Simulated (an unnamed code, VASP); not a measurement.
## Two plane-wave programs on GeN

File INCAR:

```
SYSTEM = GeN
PREC     = Accurate       ! precision mode
ENCUT    = 600            ! plane-wave cutoff, eV
EDIFF    = 1E-7           ! SCF threshold, eV
ISMEAR   = 0              ! smearing method
SIGMA    = 0.2            ! smearing width, eV
LREAL    = .FALSE.        ! projectors in reciprocal space
LASPH    = .TRUE.         ! aspherical terms in the spheres
NELM     = 120            ! most SCF steps
ALGO     = Normal         ! electronic algorithm
ISIF     = 3              ! what is computed and relaxed
LWAVE    = .FALSE.        ! write WAVECAR
LCHARG   = .FALSE.        ! write CHGCAR
GGA      = PE             ! functional
IBRION   = 2              ! ionic algorithm
NSW      = 36             ! ionic steps
EDIFFG   = -0.08          ! ionic threshold
GGA_COMPAT= .FALSE.      
NELMIN   = 4
```

File KPOINTS:

```
regular mesh
0
G
  6 6 6
  0 0 0
```

The input POSCAR:

```
GeN
1.0
    0.0000000000      2.6059870500      2.6059870500
    2.6059870500      0.0000000000      2.6059870500
    2.6059870500      2.6059870500      0.0000000000
Ge N
1 1
Direct
    0.0000000000      0.0000000000      0.0000000000
    0.7500000000      0.7500000000      0.7500000000
```

Input for the unnamed code:

```yaml
crystal:
  lattice:
    - [0.0, 2.60598705, 2.60598705]
    - [2.60598705, 0.0, 2.60598705]
    - [2.60598705, 2.60598705, 0.0]
  atoms:
    - { symbol: Ge, position: [0.0, 0.0, 0.0] }
    - { symbol: "N", position: [0.75, 0.75, 0.75] }
basis:
  ecutwfc: 420
kpoints:
  mp_grid: { grid: [6, 6, 6] }
hamiltonian:
  xc: pbe
scf:
  occupations: { method: gaussian, width: 0.2 }
  lower_state_search: "off"
output:
  forces: true
  stress: true
  eigenvalues: true
relax:
  adjacent_minimum: "off"
  f_tol: 0.08
  max_steps: 16
  cell: { stress_tol: 0.8 }
```

Change from the starting cell: species swapped into the MnSe type (F-43m, No. 216).

Alike in both runs: task relaxation of cell and atoms; functional PBE; k mesh 6 × 6 × 6; occupations gaussian, width 0.2 eV; no spin polarisation.

|  | VASP | unnamed code |
| --- | --- | --- |
| version | VASP 6.6.1 | unnamed code |
| potentials or method | VASP PAW PBE potentials, release 64 (Ge_d, N), cutoff 600 eV | scalar-relativistic, plane waves, PAW |
| valence electrons in the cell | 19 | 19 |

```tsv
	VASP	unnamed code	unnamed code less VASP
gap on the k mesh at the Fermi level, each at its own relaxed structure (eV)	none	none	-
relaxed volume (Å³/atom)	13.82	13.99	+0.170
relaxed cell length with the largest relative difference (Å)	3.394	3.407	+0.0139
```

A gap of «none» marks a metal or a gap that the smearing closes.

Noted on VASP's run: the volume moved by over 15 %.

How long it took:

- unnamed code: 6.8 s of wall time on 1 thread of an AMD EPYC 7R43 (Zen 3), started by `dft run input.yaml --threads 1 --pin off --max-ram 2560MiB --backend cpu --events-out ev --progress --plain --runs-dir out`.

Each time is that of a single run on a host shared with other jobs, which can slow it. The unnamed code's time covers its whole relaxation, of 5 steps. The unnamed code was a development build.
